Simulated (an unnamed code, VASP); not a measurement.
## Ta3N: VASP beside the unnamed code

```
Ta N
1.0
     2.89505    0.00000    0.00000
     0.00000    2.89505    0.00000
     0.00000    0.00000    8.58798
Ta N
3 1
Direct
  0.50000 0.50000 0.84466
  0.50000 0.50000 0.15534
  0.50000 0.50000 0.50000
  0.00000 0.00000 0.50000
```

Alike in both runs: functional PBE; k mesh 16 × 16 × 6; occupations gaussian, width 0.1 eV; no spin polarisation.

The unnamed code relaxed the structure, and its values are those at the end. VASP's run is a single point on that final structure, the one shown.

|  | VASP | unnamed code |
| --- | --- | --- |
| version | VASP 6.6.1 | unnamed code |
| potentials or method | VASP PAW PBE potentials, release 64 (Ta_sv_GW, N) | scalar-relativistic, plane waves, PAW |
| plane-wave cutoff (eV) | 700 | 420 |
| valence electrons in the cell | 44 | 44 |

The unnamed code gave:

| Quantity | Value |
| --- | --- |
| gap on the k mesh at the Fermi level (eV) | none |
| pressure (GPa) | 0.0 |
| rms of the force components (eV/Å) | 0.000 |

Question: Which values does VASP return?

Answer: gap on the k mesh at the Fermi level (eV): none; pressure (GPa): -0.2; rms of the force components (eV/Å): 0.004.

A gap of «none» marks a metal or a gap that the smearing closes. With one functional, cell and mesh, what is left measures potentials, basis and numerics.

Spin-orbit coupling is off throughout.

How long it took:

- unnamed code: 66 s of wall time on 1 thread of an Intel Xeon Platinum 8488C (Sapphire Rapids), started by `dft run input.yaml --threads 1 --pin off --max-ram 2560MiB --backend cpu --events-out ev --progress --plain --runs-dir out`.

Each time is that of a single run on a shared host, so it is rough. The unnamed code's time covers its whole relaxation, of 5 steps. The unnamed code was a development build. These times show the scale of the cost.
